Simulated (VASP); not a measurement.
# Rb2Ge (Cmmm) in VASP: single point with PBE

Aim: the single point of Rb2Ge with PBE.

Program: VASP 6.6.1. These are calculated values, not measurements. Logs are shortened: lines on timing, memory, paths and dates and some standing lists are left out, and cuts for length are marked.

## Step 1: The cell of the first run

It takes space group Cmmm (No. 65, orthorhombic). Conventional cell: a = 6.107 Å, b = 10.351 Å, c = 3.475 Å, α = 90.00°, β = 90.00°, γ = 90.00°. Rb (site symmetry m2m) has 5 Rb at 3.48 to 3.49 Å and 6 Ge at 3.85 to 3.92 Å within 4.6 Å. Within 4.6 Å of Ge (site symmetry mmm) lie 2 Ge at 3.48 Å and 12 Rb at 3.85 to 3.92 Å.

The cell was generated, and may not be a known phase.

## Step 2: Single point, PBE

The input, INCAR:

```
SYSTEM = Rb2Ge
PREC     = Accurate       ! precision mode
ENCUT    = 500            ! plane-wave cutoff, eV
EDIFF    = 1E-6           ! SCF threshold, eV
ISMEAR   = 0              ! smearing method
SIGMA    = 0.2            ! smearing width, eV
LREAL    = .FALSE.        ! projectors in reciprocal space
LASPH    = .TRUE.         ! aspherical terms in the spheres
NELM     = 120            ! most SCF steps
ALGO     = Normal         ! electronic algorithm
ISIF     = 2              ! what is computed and relaxed
LWAVE    = .FALSE.        ! write WAVECAR
LCHARG   = .FALSE.        ! write CHGCAR
GGA      = PE             ! functional
NBANDS   = 23             ! bands
GGA_COMPAT= .FALSE.
```

The input, KPOINTS:

```
Automatic mesh
0
G
  4 4 5
  0 0 0
```

The input, POSCAR:

```
Rb2Ge
1.0
    3.0535434912     -5.1754370718      0.0000000000
    3.0535434912      5.1754370718      0.0000000000
    0.0000000000      0.0000000000      3.4754309296
Rb Ge
2 1
Direct
    0.3318441844      0.6681558156      0.5000000000
    0.6681558156      0.3318441844      0.5000000000
    0.0000000000      0.0000000000      0.0000000000
```

Potentials or basis: VASP PAW PBE potentials, release 64 (Rb_sv, Ge_d).

Run with:

```sh
$ cat potpaw_PBE.64/Rb_sv/POTCAR potpaw_PBE.64/Ge_d/POTCAR > POTCAR
$ mpirun -np 1 vasp_std > vasp.out
```

OUTCAR:

```text
SYSTEM = Rb2Ge
   PREC = Accurate
   ENCUT = 500
   EDIFF = 1E-6
   ISMEAR = 0
   LREAL = .FALSE.
   LASPH = .TRUE.
   NELM = 120
   ISIF = 2
   GGA = PE

 ion  position               nearest neighbor table
   1  0.332  0.668  0.500-   2 3.48   2 3.49   2 3.49   3 3.85   3 3.85   3 3.92   3 3.92   3 3.92
                             3 3.92   2 4.92   2 4.92   2 4.93   2 4.93   2 4.93   2 4.93
   2  0.668  0.332  0.500-   1 3.48   1 3.49   1 3.49   3 3.85   3 3.85   3 3.92   3 3.92   3 3.92
                             3 3.92   1 4.92   1 4.92   1 4.93   1 4.93   1 4.93   1 4.93
   3  0.000  0.000  0.000-   1 3.85   2 3.85   1 3.85   2 3.85   2 3.92   2 3.92   1 3.92   1 3.92
                             2 3.92   2 3.92   1 3.92   1 3.92

  LATTYP: Found a base centered orthorhombic cell.
 ALAT       =     6.1070869824
 B/A-ratio  =     1.6948954835
 C/A-ratio  =     0.5690816161

  Lattice vectors:

 A1 = (   3.0535434912,  -5.1754370718,   0.0000000000)
 A2 = (   3.0535434912,   5.1754370718,   0.0000000000)
 A3 = (   0.0000000000,   0.0000000000,   3.4754309296)

Analysis of symmetry for initial positions (statically):
=====================================================================
 Subroutine PRICEL returns:
 Original cell was already a primitive cell.

 Routine SETGRP: Setting up the symmetry group for a
 base centered orthorhombic supercell.

 Subroutine GETGRP returns: Found  8 space group operations
 (whereof  8 operations were pure point group operations)
 out of a pool of  8 trial point group operations.

The static configuration has the point symmetry D_2h.

Analysis of symmetry for dynamics (positions and initial velocities):
=====================================================================
 Subroutine PRICEL returns:
 Original cell was already a primitive cell.

 Routine SETGRP: Setting up the symmetry group for a
 base centered orthorhombic supercell.

 Subroutine GETGRP returns: Found  8 space group operations
 (whereof  8 operations were pure point group operations)
 out of a pool of  8 trial point group operations.

The dynamic configuration has the point symmetry D_2h.

 Subroutine INISYM returns: Found  8 space group operations
 (whereof  8 operations are pure point group operations),
 and found     1 'primitive' translations

----------------------------------------------------------------------------------------

                                     Primitive cell

  volume of cell :     109.8474

  direct lattice vectors                    reciprocal lattice vectors
     3.053543491 -5.175437072  0.000000000     0.163744188 -0.096610198  0.000000000
     3.053543491  5.175437072  0.000000000     0.163744188  0.096610198  0.000000000
     0.000000000  0.000000000  3.475430930     0.000000000  0.000000000  0.287734103

  length of vectors
     6.009099495  6.009099495  3.475430930     0.190120198  0.190120198  0.287734103

  position of ions in fractional coordinates (direct lattice)
     0.331844184  0.668155816  0.500000000
     0.668155816  0.331844184  0.500000000
     0.000000000  0.000000000  0.000000000

  ion indices of the primitive-cell ions
   primitive index   ion index
                 1           1
                 2           2
                 3           3

----------------------------------------------------------------------------------------

 KPOINTS: Automatic mesh

Automatic generation of k-mesh.
 Grid dimensions read from file:
 generate k-points for:    4    4    5

 Generating k-lattice:

  Cartesian coordinates                     Fractional coordinates (reciprocal lattice)
     0.040936047 -0.024152549  0.000000000     0.250000000  0.000000000  0.000000000
     0.040936047  0.024152549  0.000000000     0.000000000  0.250000000  0.000000000
     0.000000000  0.000000000  0.057546821     0.000000000  0.000000000  0.200000000

  Length of vectors
     0.047530049  0.047530049  0.057546821

  Shift w.r.t. Gamma in fractional coordinates (k-lattice)
     0.000000000  0.000000000  0.000000000

 Subroutine IBZKPT returns following result:
 ===========================================

 Found     21 irreducible k-points:

 Following reciprocal coordinates:
            Coordinates               Weight
  0.000000  0.000000  0.000000      1.000000
  0.250000  0.000000  0.000000      4.000000
  0.500000  0.000000  0.000000      2.000000
  0.250000  0.250000  0.000000      2.000000
  0.500000  0.250000  0.000000      4.000000
 -0.250000  0.250000  0.000000      2.000000
[... 13 lines left out ...]
 -0.250000  0.250000  0.400000      4.000000
  0.500000  0.500000  0.400000      2.000000
   k-points           NKPTS =     21   k-points in BZ     NKDIM =     21   number of bands    NBANDS=     23
   number of dos      NEDOS =    301   number of ions     NIONS =      3
   total plane-waves  NPLWV =  64512
   dimension x,y,z NGX =    48 NGY =   48 NGZ =   28
   dimension x,y,z NGXF=    96 NGYF=   96 NGZF=   56
   ions per type =               2   1
   NGX,Y,Z   is equivalent  to a cutoff of  13.28, 13.28, 13.39 a.u.
   NGXF,Y,Z  is equivalent  to a cutoff of  26.56, 26.56, 26.79 a.u.
 SYSTEM =  Rb2Ge
   PREC   = accura    normal or accurate (medium, high low for compatibility)
   ISTART =      0    job   : 0-new  1-cont  2-samecut
   ICHARG =      2    charge: 1-file 2-atom 10-const
   ISPIN  =      1    spin polarized calculation?
   LNONCOLLINEAR =      F non collinear calculations
   LSORBIT =      F    spin-orbit coupling
   LASPH  =      T    aspherical Exc in radial PAW
   ENCUT  =  500.0 eV  36.75 Ry    6.06 a.u.  10.96 10.96  6.34*2*pi/ulx,y,z
   NELM   =    120;   NELMIN=  2; NELMDL= -5     # of ELM steps
   EDIFF  = 0.1E-05   stopping-criterion for ELM
   LREAL  =      F    real-space projection
   EDIFFG = 0.1E-04   stopping-criterion for IOM
   NSW    =      0    number of steps for IOM
   IBRION =     -1    ionic relax: 0-MD 1-quasi-New 2-CG
   NFREE  =      0    steps in history (QN), initial steepest desc. (CG)
   ISIF   =      2    stress and relaxation
   ISYM   =      2    0-nonsym 1-usesym 2-fastsym
   POTIM  = 0.5000    time-step for ionic-motion
   TEBEG  =    0.0;   TEEND  =   0.0 temperature during run
   PSTRESS=    0.0 pullay stress
   NELECT =      32.0000    total number of electrons
   NUPDOWN=      -1.0000    fix difference up-down
   EMIN   =  10.00;   EMAX   =-10.00  energy-range for DOS
   EFERMI =   0.00;   METHOD = LEGACY
   ISMEAR =     0;   SIGMA  =   0.20  broadening in eV -4-tet -1-fermi 0-gaus
   EFERMI_NEDOS =   21; number of points for ismear=-14 and -15
   IALGO  =     38    algorithm
   IMIX   =      4    mixing-type and parameters
     AMIX     =   0.40;   BMIX     =  1.00
     AMIX_MAG =   1.60;   BMIX_MAG =  1.00
  volume/ion in A,a.u.               =      36.62       247.10
  Fermi-wavevector in a.u.,A,eV,Ry     =   1.085246  2.050818 16.024385  1.177759
  Thomas-Fermi vector in A             =   2.221355
   LORBIT       =      0    0 simple, 1 ext, 2 COOP (PROOUT), +10 PAW based schemes
   GGA     = PE    functional components
   LHFCALC =     F    Hartree Fock is set to
   AEXX    =    0.0000 exact exchange contribution
   IVDW    =     0    specifies the selected vdW correction
   LEPSILON=     F    determine dielectric tensor
   LRPA    =     F    only Hartree local field effects (RPA)
 non-spin polarized calculation
 Gauss-broadening in eV      SIGMA  =   0.20
  energy-cutoff  :      500.00
  volume of cell :      109.85
 maximum number of plane-waves:      2812
 NGX is ok and might be reduce to    48

 number of electron      32.0000008 magnetization

 Free energy of the ion-electron system (eV)
  ---------------------------------------------------
  ext. energy  EPLUGINS =         0.00000000
  ---------------------------------------------------
  free energy    TOTEN  =        -5.59046166 eV

  energy without entropy =       -5.51519010  energy(sigma->0) =       -5.55282588

 E-fermi :   2.0046     XC(G=0):  -8.1781

 val. band max:        1.9684906003   @ k =   0.2500   0.2500   0.4000
 cond. band min:       2.0048459764   @ k =   0.5000   0.5000   0.4000
 fundamental gap:      0.0363553761
 Fermi energy:         2.0046447205

 k-point     1 :       0.0000    0.0000    0.0000
  band No.  band energies     occupation
      1     -26.4316      2.00000
      2     -26.2542      2.00000
      3     -21.8468      2.00000
      4     -21.8127      2.00000
      5     -21.8106      2.00000
      6     -21.7446      2.00000
[... 15 lines left out ...]
     22       6.2076      0.00000
     23       8.7562      0.00000

 k-point     2 :       0.2500    0.0000    0.0000
  band No.  band energies     occupation
      1     -26.4096      2.00000
      2     -26.2771      2.00000
      3     -21.8468      2.00000
      4     -21.8127      2.00000
      5     -21.8106      2.00000
      6     -21.7446      2.00000
[... 15 lines left out ...]
     22       6.1080      0.00000
     23       7.9304      0.00000

 k-point     3 :       0.5000    0.0000    0.0000
  band No.  band energies     occupation
      1     -26.3740      2.00000
      2     -26.3135      2.00000
      3     -21.8468      2.00000
      4     -21.8127      2.00000
      5     -21.8106      2.00000
      6     -21.7445      2.00000
[... 15 lines left out ...]
     22       7.0442      0.00000
     23       7.1835      0.00000
[... 417 lines left out ...]
 k-point    20 :      -0.2500    0.2500    0.4000
  band No.  band energies     occupation
      1     -26.2958      2.00000
      2     -26.1704      2.00000
      3     -21.8280      2.00000
      4     -21.8185      2.00000
      5     -21.8163      2.00000
      6     -21.7440      2.00000
[... 15 lines left out ...]
     22       6.4127      0.00000
     23       7.2791      0.00000

 k-point    21 :       0.5000    0.5000    0.4000
  band No.  band energies     occupation
      1     -26.2602      2.00000
      2     -26.2068      2.00000
      3     -21.8280      2.00000
      4     -21.8185      2.00000
      5     -21.8163      2.00000
      6     -21.7440      2.00000
[... 15 lines left out ...]
     22       7.0877      0.00000
     23       7.2541      0.00000

------------------------ aborting loop because EDIFF is reached ----------------------------------------

  FORCE on cell =-STRESS in cart. coord.  units (eV):
  Direction    XX          YY          ZZ          XY          YZ          ZX
  --------------------------------------------------------------------------------------
  -------------------------------------------------------------------------------------
  Total        0.2655294      0.4261413      0.2377032     -0.0000000      0.0000000      0.0000000
  in kB        3.8728735      6.2154757      3.4670153     -0.0000000      0.0000000      0.0000000
  external PRESSURE =       4.5184549 kB  Pullay stress =       0.0000000 kB

 VOLUME and BASIS-vectors are now :
 -----------------------------------------------------------------------------
  energy-cutoff  :      500.00
  volume of cell :      109.85
      direct lattice vectors                 reciprocal lattice vectors
     3.053543491 -5.175437072  0.000000000     0.163744188 -0.096610198  0.000000000
     3.053543491  5.175437072  0.000000000     0.163744188  0.096610198  0.000000000
     0.000000000  0.000000000  3.475430930     0.000000000  0.000000000  0.287734103

 POSITION                                       TOTAL-FORCE (eV/Angst)
 -----------------------------------------------------------------------------------
      3.05354      1.74056      1.73772         0.000000      0.002954      0.000000
      3.05354     -1.74056      1.73772         0.000000     -0.002954      0.000000
      0.00000      0.00000      0.00000         0.000000      0.000000      0.000000
 -----------------------------------------------------------------------------------
    total drift:                                0.000000     -0.000000     -0.000000

  FREE ENERGIE OF THE ION-ELECTRON SYSTEM (eV)
  ---------------------------------------------------
  free  energy   TOTEN  =        -5.5904616580 eV

  energy  without entropy=       -5.5151901013  energy(sigma->0) =       -5.55282588
```

Run time: 29 s. Hardware: 1 thread of Intel Xeon 8481C, shared host; peak memory 0.26 GiB.

Results:

```
Free energy            : -5.5905 eV
Pressure               : 0.5 GPa
Band gap on the k mesh : zero (bands 16 and 17 overlap by 0.43 eV)
```

Forces in eV/Å, atoms in the order of the input:
```
Rb   0.000  0.003  0.000
Rb   0.000 -0.003  0.000
Ge   0.000  0.000  0.000
```

Caveat: the k points lie up to 0.36 Å⁻¹ apart.

The gap in the log of VASP goes by the Fermi energy; the results here count the filled bands.